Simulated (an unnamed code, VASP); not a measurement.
## AlAs in VASP and in the unnamed code

```
CELL_PARAMETERS angstrom
0.00000 2.83040 2.75964
2.83040 0.00000 2.75964
2.83040 2.83040 0.00000
ATOMIC_POSITIONS crystal
Al 0.00000 0.00000 0.00000
As 0.75000 0.75000 0.75000
```

Change from the starting cell: strain +0.000 along x and y, -0.025 along z, atoms carried along.

Alike in both runs: task single point; functional PBE; k mesh 8 × 8 × 8; occupations gaussian, width 0.05 eV; no spin polarisation.

|  | VASP | unnamed code |
| --- | --- | --- |
| version | VASP 6.6.1 | unnamed code |
| potentials or method | VASP PAW PBE potentials, release 64 (Al, As), cutoff 500 eV | scalar-relativistic, plane waves, PAW |
| valence electrons in the cell | 8 | 18 |

|  | VASP | unnamed code | unnamed code less VASP |
| --- | --- | --- | --- |
| gap on the k mesh at the Fermi level (eV) | 1.23 | 1.24 | +0.012 |
| least direct gap on the mesh (eV) | 2.18 | 2.17 | -0.008 |
| pressure (GPa) | 4.9 | 4.6 | -0.21 |
| traceless stress, the component that is largest in VASP (GPa) | 0.84 | 0.84 | +0.003 |

VASP's potentials hold 8 valence electrons a cell and the unnamed code's 18, so a difference there can come from the potentials and not from the codes.
